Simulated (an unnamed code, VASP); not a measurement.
# V: VASP beside the unnamed code

```
CELL_PARAMETERS angstrom
-1.45118 1.45118 1.45118
1.45118 -1.45118 1.45118
1.45118 1.45118 -1.45118
ATOMIC_POSITIONS crystal
V 0.00000 0.00000 0.00000
```

Alike in both runs: functional b88 exchange, pbe correlation; k mesh 12 × 12 × 12; occupations gaussian, width 0.1 eV; collinear spin.

```csv
,VASP,unnamed code
version,VASP 6.6.1,unnamed code
potentials or method,"VASP PAW PBE potentials, release 64 (V_sv), cutoff 500 eV","all-electron LAPW, scalar-relativistic"
task,single point,projected density of states
```

|  | VASP | unnamed code | unnamed code less VASP |
| --- | --- | --- | --- |
| gap on the k mesh at the Fermi level (eV) | none | none | - |
| pressure (GPa) | 19.7 | 19.4 | -0.25 |
| net moment per atom (μB) | 0.00 | 0.00 | -0.003 |

VASP's potentials were made for PBE, not for b88 exchange, pbe correlation. A gap of «none» marks a metal or a gap that the smearing closes. The unnamed code ran all-electron here, and VASP with PAW potentials.

Run times:

|  | VASP | unnamed code |
| --- | --- | --- |
| wall time | not given | 13 s |
| run on | 1 core | 2 threads |
| processor | AMD EPYC 9R45 (Zen 5) | Intel Xeon Platinum 8259CL (Skylake/Cascade Lake) |
| launch command | `mpirun -np 1 vasp_std > vasp.out` | `dft run input.yaml --threads 2 --pin off --max-ram 6144MiB --backend cpu --events-out ev --progress --plain --runs-dir out` |

Each time is that of a single run on a host shared with other jobs, which can slow it. A run may also have computed things that aren't shown. The unnamed code was a development build.
